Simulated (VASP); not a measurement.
# GaSb3 (P-6m2) in VASP: single point with PBE

Aim: the single point of GaSb3 with PBE.

Everything below comes from runs of VASP 6.6.1. Logs are shortened: lines on timing, memory, paths and dates and some standing lists are left out, and cuts for length are marked.

**1. The cell of the first run**

The structure is hexagonal, space group P-6m2 (No. 187). The conventional cell has a = 3.432 Å, b = 3.432 Å, c = 10.177 Å, α = 90.00°, β = 90.00°, γ = 120.00°. Within 4.1 Å of Ga (site symmetry -6m2) lie 6 Sb at 3.14 Å and 6 Ga at 3.43 Å. Sb (site symmetry -6m2) has 12 Sb at 3.31 to 3.43 Å within 4.4 Å. Within 4.1 Å of Sb (site symmetry 3m) lie 3 Ga at 3.14 Å and 9 Sb at 3.31 to 3.43 Å.

The cell was generated, and may not be a known phase.

**2. Single point, PBE**

Input file INCAR:

```
PREC = Accurate ; ENCUT = 500
EDIFF = 1E-6 ; ISMEAR = 0
SIGMA = 0.2 ; LREAL = False
LASPH = True ; NELM = 120
ALGO = Normal ; ISIF = 2
LWAVE = False ; LCHARG = True
GGA = PE ; LELF = True
LVHAR = True ; NBANDS = 22
GGA_COMPAT = False
```

Input file KPOINTS:

```
regular mesh
0
Gamma
  7 7 2
```

Input file POSCAR:

```
GaSb3
1.0
    3.4319961435      0.0000000000      0.0000000000
   -1.7159980718      2.9721958460      0.0000000000
    0.0000000000      0.0000000000     10.1766877755
Ga Sb
1 3
Direct
    0.0000000000      0.0000000000      0.0000000000
    0.0000000000      0.0000000000      0.5000000000
    0.6666666667      0.3333333333      0.2393793156
    0.6666666667      0.3333333333      0.7606206844
```

Potentials or basis: VASP PAW PBE potentials, release 64 (Ga_d, Sb).

On the command line:

```bash
$ cat potpaw_PBE.64/Ga_d/POTCAR potpaw_PBE.64/Sb/POTCAR > POTCAR
$ mpirun -np 1 vasp_std > vasp.out
```

OUTCAR:

```text
PREC = Accurate
   ENCUT = 500
   EDIFF = 1E-6
   ISMEAR = 0
   LREAL = False
   LASPH = True
   NELM = 120
   ISIF = 2
   GGA = PE

 ion  position               nearest neighbor table
   1  0.000  0.000  0.000-   3 3.14   4 3.14   3 3.14   4 3.14   3 3.14   4 3.14
   2  0.000  0.000  0.500-   3 3.31   4 3.31   3 3.31   4 3.31   3 3.31   4 3.31
   3  0.667  0.333  0.239-   1 3.14   1 3.14   1 3.14   2 3.31   2 3.31   2 3.31
   4  0.667  0.333  0.761-   1 3.14   1 3.14   1 3.14   2 3.31   2 3.31   2 3.31

  LATTYP: Found a hexagonal cell.
 ALAT       =     3.4319961435
 C/A-ratio  =     2.9652386978

  Lattice vectors:

 A1 = (   3.4319961435,   0.0000000000,   0.0000000000)
 A2 = (  -1.7159980718,   2.9721958460,   0.0000000000)
 A3 = (   0.0000000000,   0.0000000000,  10.1766877755)

Analysis of symmetry for initial positions (statically):
=====================================================================
 Subroutine PRICEL returns:
 Original cell was already a primitive cell.

 Routine SETGRP: Setting up the symmetry group for a
 hexagonal supercell.

 Subroutine GETGRP returns: Found 12 space group operations
 (whereof 12 operations were pure point group operations)
 out of a pool of 24 trial point group operations.

The static configuration has the point symmetry D_3h.

Analysis of symmetry for dynamics (positions and initial velocities):
=====================================================================
 Subroutine PRICEL returns:
 Original cell was already a primitive cell.

 Routine SETGRP: Setting up the symmetry group for a
 hexagonal supercell.

 Subroutine GETGRP returns: Found 12 space group operations
 (whereof 12 operations were pure point group operations)
 out of a pool of 24 trial point group operations.

The dynamic configuration has the point symmetry D_3h.

 Subroutine INISYM returns: Found 12 space group operations
 (whereof 12 operations are pure point group operations),
 and found     1 'primitive' translations

----------------------------------------------------------------------------------------

                                     Primitive cell

  volume of cell :     103.8080

  direct lattice vectors                    reciprocal lattice vectors
     3.431996144  0.000000000  0.000000000     0.291375619  0.168225792  0.000000000
[... 80 lines left out ...]
   NELM   =    120;   NELMIN=  2; NELMDL= -5     # of ELM steps
   EDIFF  = 0.1E-05   stopping-criterion for ELM
   LREAL  =      F    real-space projection
   EDIFFG = 0.1E-04   stopping-criterion for IOM
   NSW    =      0    number of steps for IOM
   IBRION =     -1    ionic relax: 0-MD 1-quasi-New 2-CG
   NFREE  =      0    steps in history (QN), initial steepest desc. (CG)
   ISIF   =      2    stress and relaxation
   ISYM   =      2    0-nonsym 1-usesym 2-fastsym
   POTIM  = 0.5000    time-step for ionic-motion
   TEBEG  =    0.0;   TEEND  =   0.0 temperature during run
   PSTRESS=    0.0 pullay stress
   NELECT =      28.0000    total number of electrons
   NUPDOWN=      -1.0000    fix difference up-down
   EMIN   =  10.00;   EMAX   =-10.00  energy-range for DOS
   EFERMI =   0.00;   METHOD = LEGACY
   ISMEAR =     0;   SIGMA  =   0.20  broadening in eV -4-tet -1-fermi 0-gaus
   EFERMI_NEDOS =   21; number of points for ismear=-14 and -15
   IALGO  =     38    algorithm
   IMIX   =      4    mixing-type and parameters
     AMIX     =   0.40;   BMIX     =  1.00
     AMIX_MAG =   1.60;   BMIX_MAG =  1.00
  volume/ion in A,a.u.               =      25.95       175.13
  Fermi-wavevector in a.u.,A,eV,Ry     =   1.057752  1.998862 15.222740  1.118840
  Thomas-Fermi vector in A             =   2.193037
   LORBIT       =      0    0 simple, 1 ext, 2 COOP (PROOUT), +10 PAW based schemes
   GGA     = PE    functional components
   LHFCALC =     F    Hartree Fock is set to
   AEXX    =    0.0000 exact exchange contribution
   IVDW    =     0    specifies the selected vdW correction
   LEPSILON=     F    determine dielectric tensor
   LRPA    =     F    only Hartree local field effects (RPA)
 non-spin polarized calculation
 Gauss-broadening in eV      SIGMA  =   0.20
  energy-cutoff  :      500.00
  volume of cell :      103.81
 maximum number of plane-waves:      2677
 NGX is ok and might be reduce to    28
   NGX = 13   NGY = 13   NGZ = 37

 number of electron      28.0000012 magnetization

 Free energy of the ion-electron system (eV)
  ---------------------------------------------------
  ext. energy  EPLUGINS =         0.00000000
  ---------------------------------------------------
  free energy    TOTEN  =       -14.46448297 eV

  energy without entropy =      -14.43878963  energy(sigma->0) =      -14.45163630

 E-fermi :   7.5189     XC(G=0): -10.1868

 val. band max:        7.3102756941   @ k =   0.1429   0.1429   0.5000
 cond. band min:       7.6401303055   @ k =   0.4286   0.1429   0.0000
 fundamental gap:      0.3298546114
 Fermi energy:         7.5189229718

 k-point     1 :       0.0000    0.0000    0.0000
  band No.  band energies     occupation
      1      -7.4110      2.00000
      2      -7.3953      2.00000
      3      -7.3953      2.00000
      4      -7.3584      2.00000
      5      -7.3584      2.00000
      6      -5.1278      2.00000
[... 389 lines left out ...]
     21      11.4887      0.00000
     22      13.8357      0.00000

------------------------ aborting loop because EDIFF is reached ----------------------------------------

  FORCE on cell =-STRESS in cart. coord.  units (eV):
  Direction    XX          YY          ZZ          XY          YZ          ZX
  --------------------------------------------------------------------------------------
  -------------------------------------------------------------------------------------
  Total       -0.1907444     -0.1907444     -0.5190017      0.0000000      0.0000000     -0.0000000
  in kB       -2.9439594     -2.9439594     -8.0102992      0.0000000      0.0000000     -0.0000000
  external PRESSURE =      -4.6327394 kB  Pullay stress =       0.0000000 kB

 VOLUME and BASIS-vectors are now :
 -----------------------------------------------------------------------------
  energy-cutoff  :      500.00
  volume of cell :      103.81
      direct lattice vectors                 reciprocal lattice vectors
     3.431996144  0.000000000  0.000000000     0.291375619  0.168225792  0.000000000
    -1.715998072  2.972195846  0.000000000     0.000000000  0.336451584  0.000000000
     0.000000000  0.000000000 10.176687775     0.000000000  0.000000000  0.098263799

 POSITION                                       TOTAL-FORCE (eV/Angst)
 -----------------------------------------------------------------------------------
      0.00000      0.00000      0.00000        -0.000000      0.000000      0.000000
      0.00000      0.00000      5.08834         0.000000      0.000000      0.000000
      1.71600      0.99073      2.43609        -0.000000     -0.000000      0.026663
      1.71600      0.99073      7.74060         0.000000      0.000000     -0.026663
 -----------------------------------------------------------------------------------
    total drift:                               -0.000000      0.000000     -0.000000

  FREE ENERGIE OF THE ION-ELECTRON SYSTEM (eV)
  ---------------------------------------------------
  free  energy   TOTEN  =       -14.4644829743 eV

  energy  without entropy=      -14.4387896262  energy(sigma->0) =      -14.45163630
```

OSZICAR:

```text
N       E                     dE             d eps       ncg     rms          rms(c)
DAV:   1     0.153065344633E+03    0.15307E+03   -0.11515E+04   736   0.131E+03
DAV:   2     0.111436543355E+00   -0.15295E+03   -0.14570E+03   770   0.296E+02
DAV:   3    -0.141114585113E+02   -0.14223E+02   -0.13664E+02   868   0.786E+01
DAV:   4    -0.145192384817E+02   -0.40778E+00   -0.40530E+00   812   0.140E+01
DAV:   5    -0.145299604816E+02   -0.10722E-01   -0.10721E-01   970   0.231E+00    0.313E+00
DAV:   6    -0.144729215051E+02    0.57039E-01   -0.17664E-01   800   0.236E+00    0.179E+00
DAV:   7    -0.144658882936E+02    0.70332E-02   -0.31317E-02   818   0.120E+00    0.686E-01
DAV:   8    -0.144644466705E+02    0.14416E-02   -0.67419E-03   854   0.416E-01    0.669E-02
DAV:   9    -0.144644623120E+02   -0.15641E-04   -0.51459E-04   818   0.162E-01    0.509E-02
DAV:  10    -0.144644807763E+02   -0.18464E-04   -0.48224E-05   958   0.643E-02    0.180E-02
DAV:  11    -0.144644835460E+02   -0.27697E-05   -0.16966E-05   946   0.316E-02    0.469E-03
DAV:  12    -0.144644829743E+02    0.57167E-06   -0.80767E-07   628   0.591E-03
   1 F= -.14464483E+02 E0= -.14451636E+02  d E =-.256933E-01
```

stdout:

```text
POSCAR found type information on POSCAR GaSb
 POSCAR found :  2 types and       4 ions
 scaLAPACK will be used
 LDA part: xc-table for (Slater+PW92), standard interpolation
 POSCAR, INCAR and KPOINTS ok, starting setup
 FFT: planning ... GRIDC
 FFT: planning ... GRID_SOFT
 FFT: planning ... GRID
 WAVECAR not read
 entering main loop
```

Run time: 34 s. Hardware: 1 thread of Intel Xeon 8481C, shared host; peak memory 0.24 GiB.

Results:

```yaml
Free_energy: -14.4645 eV
Pressure: -0.5 GPa
Largest_force: 0.027 eV/Å
Band_gap_on_the_k_mesh: zero (bands 14 and 15 overlap by 5.23 eV)
```

Forces in eV/Å, atoms in the order of the input:
```
Ga   0.000  0.000  0.000
Sb   0.000  0.000  0.000
Sb   0.000  0.000  0.027
Sb   0.000  0.000 -0.027
```

Stress tensor (GPa, compression positive):
```
-0.29  0.00  0.00
 0.00 -0.29  0.00
 0.00  0.00 -0.80
```

Levels at points of the mesh, in eV from the Fermi level:
```
           k point  band 10  band 11  band 12  band 13  band 14  band 15  band 16  band 17  band 18  band 19
(0.00, 0.00, 0.00)    -5.10     1.22     1.40     3.12     3.12     3.96     3.96     4.38     4.38     6.64
(0.00, 0.00, 0.50)    -2.54    -2.47     3.19     3.19     3.73     3.73     4.54     4.54     4.65     6.38
```

Caveat: spin-orbit coupling is left out, which moves the levels of the heavy elements.

The gap in the log of VASP goes by the Fermi energy; the results here count the filled bands.